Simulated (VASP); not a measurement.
# AlCo (P-1) in VASP: further runs

AlCo is run at these levels: PBEsol+D3(BJ); tasks: single point.

All numbers are computed with VASP 6.6.1; they aren't measurements. Logs are shortened: lines on timing, memory, paths and dates and some standing lists are left out, and cuts for length are marked.

## (1) The cell of the first run

The typed cell holds 2 atoms: a = 2.824 Å, b = 2.814 Å, c = 2.823 Å, α = 87.39°, β = 89.84°, γ = 90.29°.

## (2) Single point, PBEsol+D3(BJ), collinear spin, ferromagnetic start (11.21 Å³/atom)

INCAR

```
ALGO = Fast ; EDIFF = 1E-6
ENCUT = 520 ; GGA = PS
ISIF = 2 ; ISMEAR = -1
ISPIN = 2 ; IVDW = 12
LASPH = T ; LCHARG = F
LMAXMIX = 4 ; LORBIT = 11
LREAL = F ; LWAVE = F
MAGMOM = 2 0 ; NBANDS = 17
NELM = 150 ; PREC = Accurate
SIGMA = 0.02
```

KPOINTS

```
k-points
0
Gamma
  9 9 9
```

POSCAR

```
AlCo
1.0
    2.8238960000     -0.0070870000      0.0040590000
   -0.0070870000      2.8131570000      0.0641310000
    0.0040590000      0.0641310000      2.8226540000
Co Al
1 1
Direct
    0.5000000000      0.5000000000      0.5000000000
    0.0000000000      0.0000000000      0.0000000000
```

Potentials or basis: VASP PAW PBE potentials, release 64 (Co, Al).

Started as:

```
$ cat potpaw_PBE.64/Co/POTCAR potpaw_PBE.64/Al/POTCAR > POTCAR
$ mpirun -np 1 vasp_std > vasp.out
```

OUTCAR:

```text
EDIFF = 1E-6
   ENCUT = 520
   GGA = PS
   ISIF = 2
   ISMEAR = -1
   ISPIN = 2
   IVDW = 12
   LASPH = T
   LORBIT = 11
   LREAL = F
   NELM = 150
   PREC = Accurate
 IVDW          = 12

 ion  position               nearest neighbor table
   1  0.500  0.500  0.500-   2 2.40   2 2.40   2 2.41   2 2.41   2 2.48   2 2.48   2 2.48   2 2.48

   2  0.000  0.000  0.000-   1 2.40   1 2.40   1 2.41   1 2.41   1 2.48   1 2.48   1 2.48   1 2.48

  LATTYP: Found a triclinic cell.
 ALAT       =     2.8138968207
 B/A-ratio  =     1.3840048992
 C/A-ratio  =     1.7633831351
 COS(alpha) =     0.0004483915
 COS(beta)  =     0.5958180416
 COS(gamma) =     0.6895619150

  Lattice vectors:

 A1 = (  -0.0070870000,   2.8131570000,   0.0641310000)
 A2 = (  -0.0111460000,   2.7490260000,  -2.7585230000)
 A3 = (  -2.8269240000,   2.8843750000,   2.8827260000)

Analysis of symmetry for initial positions (statically):
=====================================================================
 Subroutine PRICEL returns:
 Original cell was already a primitive cell.

 Routine SETGRP: Setting up the symmetry group for a
 triclinic supercell.

 Subroutine GETGRP returns: Found  2 space group operations
 (whereof  2 operations were pure point group operations)
 out of a pool of  2 trial point group operations.

The static configuration has the point symmetry S_2 .

Analysis of symmetry for dynamics (positions and initial velocities):
=====================================================================
 Subroutine PRICEL returns:
 Original cell was already a primitive cell.

 Routine SETGRP: Setting up the symmetry group for a
 triclinic supercell.

 Subroutine GETGRP returns: Found  2 space group operations
 (whereof  2 operations were pure point group operations)
 out of a pool of  2 trial point group operations.

The dynamic configuration has the point symmetry S_2 .

Analysis of structural, dynamic, and magnetic symmetry:
=====================================================================
 Subroutine PRICEL returns:
 Original cell was already a primitive cell.

 Routine SETGRP: Setting up the symmetry group for a
 triclinic supercell.

 Subroutine GETGRP returns: Found  2 space group operations
[... 122 lines left out ...]
     AMIX     =   0.40;   BMIX     =  1.00
     AMIX_MAG =   1.60;   BMIX_MAG =  1.00
  volume/ion in A,a.u.               =      11.21        75.62
  Fermi-wavevector in a.u.,A,eV,Ry     =   1.329366  2.512138 24.044422  1.767215
  Thomas-Fermi vector in A             =   2.458534
   LORBIT       =     11    0 simple, 1 ext, 2 COOP (PROOUT), +10 PAW based schemes
   GGA     = PS    functional components
   LHFCALC =     F    Hartree Fock is set to
   AEXX    =    0.0000 exact exchange contribution
   IVDW    =    12    specifies the selected vdW correction
   LEPSILON=     F    determine dielectric tensor
   LRPA    =     F    only Hartree local field effects (RPA)
 spin polarized calculation
 RMM-DIIS sequential band-by-band and
  energy-cutoff  :      520.00
  volume of cell :       22.41
 maximum number of plane-waves:       617
 NGX is ok and might be reduce to    24

 number of electron      11.9999996 magnetization       0.0027282

 number of electron      11.9999996 magnetization      -0.0000758

 Free energy of the ion-electron system (eV)
  ---------------------------------------------------
  ext. energy  EPLUGINS =         0.00000000
  ---------------------------------------------------
  free energy    TOTEN  =       -13.06273918 eV

  energy without entropy =      -13.06219211  energy(sigma->0) =      -13.06246565

 E-fermi :  10.8555     XC(G=0): -12.5427

 val. band max:       10.8523294636   @ k =  -0.1111   0.4444   0.4444
 cond. band min:      10.9698548180   @ k =   0.0000  -0.3333   0.4444
 fundamental gap:      0.1175253544
 Fermi energy:        10.8554782598

 spin component 1

 k-point     1 :       0.0000    0.0000    0.0000
  band No.  band energies     occupation
      1      -0.4028      1.00000
      2       7.7480      1.00000
      3       7.7683      1.00000
      4       9.9559      1.00000
      5      10.0258      1.00000
      6      10.0924      1.00000
[... 459 lines left out ...]
      6      10.1115      1.00000
[... 9 lines left out ...]
     16      32.7059      0.00000
     17      33.4259      0.00000

 [... further k-points ...]

 spin component 2

 k-point     1 :       0.0000    0.0000    0.0000
  band No.  band energies     occupation
      1      -0.4028      1.00000
      2       7.7480      1.00000
      3       7.7682      1.00000
      4       9.9558      1.00000
      5      10.0257      1.00000
      6      10.0923      1.00000
[... 459 lines left out ...]
      6      10.1114      1.00000
[... 9 lines left out ...]
     16      32.7058      0.00000
     17      33.4258      0.00000

 [... further k-points ...]

------------------------ aborting loop because EDIFF is reached ----------------------------------------

 Edisp (eV)   -0.83033

 E8    (eV) :    -0.5546

  FORCE on cell =-STRESS in cart. coord.  units (eV):
  Direction    XX          YY          ZZ          XY          YZ          ZX
  --------------------------------------------------------------------------------------
  -------------------------------------------------------------------------------------
  Total      -0.71352    -0.61804    -0.72069     0.12016    -1.00149    -0.07924
  in kB     -51.00846   -44.18327   -51.52166     8.58976   -71.59579    -5.66447
  external pressure =      -48.90 kB  Pullay stress =        0.00 kB

 VOLUME and BASIS-vectors are now :
 -----------------------------------------------------------------------------
  energy-cutoff  :      520.00
  volume of cell :       22.41
      direct lattice vectors                 reciprocal lattice vectors
     2.823896000 -0.007087000  0.004059000     0.354123721  0.000904198 -0.000529776
    -0.007087000  2.813157000  0.064131000     0.000904198  0.355659037 -0.008081912
     0.004059000  0.064131000  2.822654000    -0.000529776 -0.008081912  0.354460891

 POSITION                                       TOTAL-FORCE (eV/Angst)
 -----------------------------------------------------------------------------------
      1.41043      1.43510      1.44542        -0.000000      0.000000      0.000000
      0.00000      0.00000      0.00000         0.000000     -0.000000      0.000000
 -----------------------------------------------------------------------------------
    total drift:                                0.000000      0.000000     -0.000000

  FREE ENERGIE OF THE ION-ELECTRON SYSTEM (eV)
  ---------------------------------------------------
  free  energy   TOTEN  =       -13.8930685398 eV

  energy  without entropy=      -13.8925214641  energy(sigma->0) =      -13.89279500

 total charge

# of ion       s       p       d       tot
------------------------------------------
    1        0.449   0.535   7.538   8.522
    2        0.398   0.443   0.000   0.841
--------------------------------------------------
tot          0.847   0.978   7.538   9.363

 magnetization (x)

# of ion       s       p       d       tot
------------------------------------------
    1        0.000   0.000  -0.000  -0.000
    2       -0.000   0.000   0.000   0.000
--------------------------------------------------
tot          0.000   0.000  -0.000  -0.000
```

OSZICAR:

```text
N       E                     dE             d eps       ncg     rms          rms(c)
DAV:   1     0.370219339960E+02    0.37022E+02   -0.49534E+03 25492   0.751E+02
DAV:   2    -0.124554009367E+02   -0.49477E+02   -0.44004E+02 28331   0.152E+02
DAV:   3    -0.144848850648E+02   -0.20295E+01   -0.19961E+01 29645   0.326E+01
DAV:   4    -0.145136502681E+02   -0.28765E-01   -0.28747E-01 30202   0.346E+00
DAV:   5    -0.145144700154E+02   -0.81975E-03   -0.81969E-03 30540   0.629E-01    0.145E+01
RMM:   6    -0.173152796413E+02   -0.28008E+01   -0.10560E+01 31168   0.331E+01    0.179E+01
RMM:   7    -0.130837082821E+02    0.42316E+01   -0.27419E+00 29286   0.160E+01    0.321E+00
RMM:   8    -0.130762782290E+02    0.74301E-02   -0.26902E-02 29319   0.101E+00    0.133E+00
RMM:   9    -0.130704377774E+02    0.58405E-02   -0.15958E-02 30717   0.915E-01    0.985E-01
RMM:  10    -0.130638055923E+02    0.66322E-02   -0.39342E-03 34199   0.569E-01    0.330E-01
RMM:  11    -0.130627366476E+02    0.10689E-02   -0.13678E-03 36029   0.272E-01    0.161E-01
RMM:  12    -0.130627309268E+02    0.57208E-05   -0.37164E-04 38579   0.109E-01    0.798E-02
RMM:  13    -0.130627516298E+02   -0.20703E-04   -0.82701E-05 35326   0.701E-02    0.563E-02
RMM:  14    -0.130627404015E+02    0.11228E-04   -0.38266E-05 39462   0.338E-02    0.174E-02
RMM:  15    -0.130627391525E+02    0.12490E-05   -0.47160E-06 34141   0.131E-02    0.388E-03
RMM:  16    -0.130627391834E+02   -0.30833E-07   -0.88530E-07 20097   0.591E-03
   1 F= -.13893069E+02 E0= -.13892795E+02  d E =-.547076E-03  mag=    -0.0000
```

It took 96 s on 1 thread of Intel Xeon 6975P-C (Granite Rapids), shared host; peak memory 0.33 GiB.

What came out:

| Item | Value |
| --- | --- |
| Free energy | -13.8931 eV |
| Pressure | -4.9 GPa |
| Band gap on the k mesh | zero (filled and empty bands overlap) |
| Net moment | 0.00 μB per cell |
| Valence electrons inside the program's atomic spheres | Co 8.52; Al 0.84 |
| Dispersion energy per atom | -0.415 eV |

Levels at points of the mesh, in eV from the Fermi level:
Spin up:
| k point | band 2 | band 3 | band 4 | band 5 | band 6 | band 7 | band 8 | band 9 | band 10 | band 11 |
| --- | --- | --- | --- | --- | --- | --- | --- | --- | --- | --- |
| (0.00, 0.00, 0.00) | -3.11 | -3.09 | -0.90 | -0.83 | -0.76 | 6.06 | 6.10 | 6.35 | 8.92 | 8.95 |
Spin down:
| k point | band 2 | band 3 | band 4 | band 5 | band 6 | band 7 | band 8 | band 9 | band 10 | band 11 |
| --- | --- | --- | --- | --- | --- | --- | --- | --- | --- | --- |
| (0.00, 0.00, 0.00) | -3.11 | -3.09 | -0.90 | -0.83 | -0.76 | 6.06 | 6.10 | 6.35 | 8.92 | 8.95 |

Caveat: the cell stands under tension; the moments typed at the start vanished in this run; the PAW data sets were made with another functional, which shifts forces and pressure a little.

## (3) Single point, PBEsol+D3(BJ), collinear spin, ferromagnetic start (11.43 Å³/atom)

This run uses another cell than the first one, of 11.43 Å³/atom.

INCAR

```
SYSTEM = AlCo
  ALGO = Fast
  EDIFF = 1E-6
  ENCUT = 520
  GGA = PS
  ISIF = 2
  ISMEAR = -1
  ISPIN = 2
  IVDW = 12
  LASPH = .TRUE.
  LCHARG = .FALSE.
  LMAXMIX = 4
  LORBIT = 11
  LREAL = .FALSE.
  LWAVE = .FALSE.
  MAGMOM = 2 0
  NBANDS = 17
  NELM = 150
  PREC = Accurate
  SIGMA = 0.02
```

KPOINTS

```
k-points
0
G
  9 9 9
  0 0 0
```

POSCAR

```
AlCo
1.0
    2.8425978430     -0.0071339351      0.0040858816
   -0.0071339351      2.8317877218      0.0645557210
    0.0040858816      0.0645557210      2.8413476176
Co Al
1 1
Direct
    0.5000000000      0.5000000000      0.5000000000
    0.0000000000      0.0000000000      0.0000000000
```

Potentials or basis: VASP PAW PBE potentials, release 64 (Co, Al).

Started as:

```
$ cat potpaw_PBE.64/Co/POTCAR potpaw_PBE.64/Al/POTCAR > POTCAR
$ mpirun -np 1 vasp_std > vasp.out
```

Wall time 95 s (1 thread of Intel Xeon 6975P-C (Granite Rapids), shared host); peak memory 0.33 GiB.

It converged, with:

* Free energy: -13.8743 eV
* Pressure: -8.4 GPa
* Band gap on the k mesh: zero (filled and empty bands overlap)
* Net moment: 0.00 μB per cell
* Valence electrons inside the program's atomic spheres: Co 8.48; Al 0.83
* Dispersion energy per atom: -0.407 eV

Stress tensor (GPa, compression positive):
```
-8.62  0.81 -0.53
 0.81 -7.96 -6.74
-0.53 -6.74 -8.65
```

Levels at points of the mesh, in eV from the Fermi level:
Spin up:
| k point | band 4 | band 5 | band 6 | band 7 | band 8 | band 9 |
| --- | --- | --- | --- | --- | --- | --- |
| (0.00, 0.00, 0.00) | -0.87 | -0.81 | -0.74 | 5.96 | 6.00 | 6.25 |
Spin down:
```tsv
k point	band 2	band 3	band 4	band 5	band 6	band 7	band 8	band 9	band 10	band 11
(0.00, 0.00, 0.00)	-3.01	-2.99	-0.87	-0.81	-0.74	5.96	6.00	6.25	8.84	8.87
```

Caveat: the cell stands under tension; the moments typed at the start vanished in this run; the PAW data sets were made with another functional, which shifts forces and pressure a little.

## (4) Single point, PBEsol+D3(BJ), collinear spin, ferromagnetic start (11.65 Å³/atom)

This run uses another cell than the first one, of 11.65 Å³/atom.

INCAR

```
ALGO = Normal
EDIFF = 1E-6
ENCUT = 520
GGA = PS
ISIF = 2
ISMEAR = -1
ISPIN = 2
IVDW = 12
LASPH = True
LCHARG = True
LELF = True
LMAXMIX = 4
LORBIT = 11
LREAL = False
LVHAR = True
LWAVE = False
MAGMOM = 2 0
NBANDS = 17
NELM = 150
PREC = Accurate
SIGMA = 0.02
```

KPOINTS

```
k-points
0
Gamma
  9 9 9
```

POSCAR

```
AlCo
1.0
    2.8610567878     -0.0071802607      0.0041124140
   -0.0071802607      2.8501764690      0.0649749257
    0.0041124140      0.0649749257      2.8597984438
Co Al
1 1
Direct
    0.5000000000      0.5000000000      0.5000000000
    0.0000000000      0.0000000000      0.0000000000
```

Started as:

```
$ cat potpaw_PBE.64/Co/POTCAR potpaw_PBE.64/Al/POTCAR > POTCAR
$ mpirun -np 1 vasp_std > vasp.out
```

Wall time 74 s (1 thread of Intel Xeon 6975P-C (Granite Rapids), shared host); peak memory 0.33 GiB.

The run converged. Its results:

```
Free energy                                           : -13.8462 eV
Pressure                                              : -11.6 GPa
Band gap on the k mesh                                : zero (filled and empty bands overlap)
Net moment                                            : 0.00 μB per cell
Valence electrons inside the program's atomic spheres : Co 8.45; Al 0.82
Dispersion energy per atom                            : -0.399 eV
```

Stress tensor (GPa, compression positive):
```
-11.76   0.76  -0.50
  0.76 -11.12  -6.34
 -0.50  -6.34 -11.78
```

Levels at points of the mesh, in eV from the Fermi level:
Spin up:
```csv
k point,band 2,band 3,band 4,band 5,band 6,band 7,band 8,band 9,band 10,band 11
"(0.00, 0.00, 0.00)",-2.93,-2.91,-0.85,-0.78,-0.72,5.86,5.91,6.15,8.76,8.79
```
Spin down:
| k point | band 2 | band 3 | band 4 | band 5 | band 6 | band 7 | band 8 | band 9 | band 10 | band 11 |
| --- | --- | --- | --- | --- | --- | --- | --- | --- | --- | --- |
| (0.00, 0.00, 0.00) | -2.93 | -2.91 | -0.85 | -0.78 | -0.72 | 5.86 | 5.91 | 6.15 | 8.76 | 8.79 |

Caveat: the cell stands under tension; the moments typed at the start vanished in this run; the PAW data sets were made with another functional, which shifts forces and pressure a little.

The gap in the log of VASP goes by the Fermi energy; the results here count the filled bands.